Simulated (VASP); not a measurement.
A run of VASP 6.6.1 is set up as follows.

File POSCAR:

```
CoO
1.0
    0.0000000000      2.1595492692      2.1595492692
    2.1595492692      0.0000000000      2.1595492692
    2.1595492692      2.1595492692      0.0000000000
Co O
1 1
Direct
    0.0000000000      0.0000000000      0.0000000000
    0.5000000000      0.5000000000      0.5000000000
```

Contents of INCAR.step1:

```
  ALGO = Normal
  EDIFF = 1E-5
  ENCUT = 640
  GGA = PE
  GGA_COMPAT = False
  ISIF = 2
  ISMEAR = -1
  ISPIN = 2
  KPAR = 8
  LASPH = True
  LCHARG = False
  LMAXMIX = 4
  LORBIT = 11
  LREAL = False
  LWAVE = True
  MAGMOM = 2 0
  NBANDS = 18
  NELM = 200
  PREC = Accurate
  SIGMA = 0.05
```

The input INCAR.step2:

```
  ALGO = Normal
  EDIFF = 1E-6
  ENCUT = 640
  GGA = PE
  GGA_COMPAT = False
  HFSCREEN = 0.2079
  ISIF = 2
  ISMEAR = -1
  ISPIN = 2
  ISTART = 1
  KPAR = 8
  LASPH = True
  LCHARG = False
  LHFCALC = True
  LMAXMIX = 4
  LORBIT = 11
  LREAL = False
  LWAVE = False
  MAGMOM = 2 0
  NBANDS = 18
  NELM = 200
  PREC = Accurate
  PRECFOCK = Normal
  SIGMA = 0.05
```

KPOINTS

```
k-points
0
Gamma
  6 6 6
```

Potentials or basis: VASP PAW PBE potentials, release 64 (Co, O).

Run with:

```console
$ cat potpaw_PBE.64/Co/POTCAR potpaw_PBE.64/O/POTCAR > POTCAR
$ cp INCAR.step1 INCAR
$ mpirun -np 8 vasp_std > vasp.out
$ cp INCAR.step2 INCAR
$ mpirun -np 8 vasp_std > vasp.out
```

Question: Estimate the band gap on the k mesh.

Answer: Zero (filled and empty bands overlap).

Question: Estimate the site moments.

Answer: Co +2.73; O +0.26 μB.

Question: What does it give for the pressure?

Answer: -14.5 GPa.

Question: What does it give for the net moment?

Answer: 3.00 μB per cell.

Caveat: the k points lie up to 0.42 Å⁻¹ apart, too coarse for converged energies and pressures of a metal; the PAW data sets were made with another functional, which shifts forces and pressure a little; a cell with one magnetic atom can't hold antiferromagnetic order, which such compounds often take.

The HSE06 single point behind this (2 atoms in its input) took 11 min of wall time on 8 MPI ranks of AMD EPYC 7R43 (Zen 3). The host was shared with other jobs.
